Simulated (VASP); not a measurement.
Write the native input for VASP 6.6.1 that does the following.

```yaml
Task: single point
Functional: PBE
Potentials_or_basis: VASP PAW PBE potentials, release 64 (In_d, P)
Cutoff: 500 eV
k_mesh: 3 × 3 × 3
Occupations: methfessel-paxton, width 0.1 eV
Spin: no spin polarisation
Dipole_correction: no
Further_INCAR_settings: ALGO = Normal; EDIFF = 1e-06; NBANDS = 16
```

The structure of InP lies in POSCAR:

```
InP
1.0
    0.0000000000      2.9305000000      2.9305000000
    2.9305000000      0.0000000000      2.9305000000
    2.9305000000      2.9305000000      0.0000000000
In P
1 1
Direct
    0.0029844100      0.0015389109     -0.0056272862
    0.2389366747      0.2442951830      0.2708604251
```

One way to write it, as run:

INCAR

```
SYSTEM = InP
PREC = Accurate ; ENCUT = 500
EDIFF = 1E-6 ; ISMEAR = 1
SIGMA = 0.1 ; LREAL = .FALSE.
LASPH = .TRUE. ; NELM = 120
ALGO = Normal ; ISIF = 2
LWAVE = .FALSE. ; LCHARG = .TRUE.
GGA = PE ; LELF = .TRUE.
LVHAR = .TRUE. ; NBANDS = 16
GGA_COMPAT = .FALSE.
```

KPOINTS

```
Automatic mesh
0
G
  3 3 3
  0 0 0
```

Potentials or basis: VASP PAW PBE potentials, release 64 (In_d, P).

Run with:

```sh
$ cat potpaw_PBE.64/In_d/POTCAR potpaw_PBE.64/P/POTCAR > POTCAR
$ mpirun -np 1 vasp_std > vasp.out
```

It gave:

```
Pressure               : 4.4 GPa
Largest force          : 0.890 eV/Å
Band gap on the k mesh : 0.56 eV, direct
```

Caveat: the k points lie up to 0.62 Å⁻¹ apart; spin-orbit coupling is left out, which moves the levels of the heavy elements.

It took 9.5 s on 1 thread of Intel(R) Xeon(R) 6975P-C (Granite Rapids) (shared host), peak memory 0.16 GiB.
